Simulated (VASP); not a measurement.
Input of a VASP 6.6.1 run:

Contents of INCAR:

```
  PREC = Accurate
  ENCUT = 520
  EDIFF = 1E-6
  ISMEAR = 0
  SIGMA = 0.1
  LREAL = F
  LASPH = T
  NELM = 80
  ALGO = Normal
  ISIF = 2
  LWAVE = F
  LCHARG = F
  LDIPOL = T
  IDIPOL = 3
  DIPOL = 0.5 0.5 0.360
  GGA = PE
  IBRION = 2
  NSW = 36
  EDIFFG = -0.025
```

File KPOINTS:

```
regular mesh
0
Gamma
  9 9 1
```

The input POSCAR:

```
W3S
1.0
    2.8547213223      0.0000000000      0.0000000000
    0.0000000000      2.8547213223      0.0000000000
    0.0000000000      0.0000000000     19.4446428902
W S
3 1
Selective dynamics
Direct
    0.5000000000      0.5000000000      0.2057121863  F F F
    0.0000000000      0.0000000000      0.3071173012  F F F
    0.5000000000      0.5000000000      0.4085774645  F F F
    0.5000000000      0.6666666667      0.5202795829  F F T
```

Potentials or basis: VASP PAW PBE potentials, release 64 (W_sv, S).

Run with:

```bash
$ cat potpaw_PBE.64/W_sv/POTCAR potpaw_PBE.64/S/POTCAR > POTCAR
$ mpirun -np 1 vasp_std > vasp.out
```

Task: Estimate the energy gained by relaxing.

Result: 0.2 meV/atom.

Task: What does it give for the band gap on the k mesh?

Result: Zero (bands 24 and 25 overlap by 1.71 eV).

Final structure:
```yaml
crystal:
  lattice:
    - [2.85472, 0.00000, 0.00000]
    - [0.00000, 2.85472, 0.00000]
    - [0.00000, 0.00000, 19.44464]
  atoms:
    - { symbol: W, position: [0.50000, 0.50000, 0.20571] }
    - { symbol: W, position: [0.00000, 0.00000, 0.30712] }
    - { symbol: W, position: [0.50000, 0.50000, 0.40858] }
    - { symbol: S, position: [0.50000, 0.66667, 0.51971] }
```

Caveat: spin-orbit coupling is left out, which moves the levels of the heavy elements.

Timing: the PBE relaxation behind this (4 atoms in its input) took 4.1 min (wall time) on one MPI rank of Intel Xeon 8481C. The host was shared with other jobs.
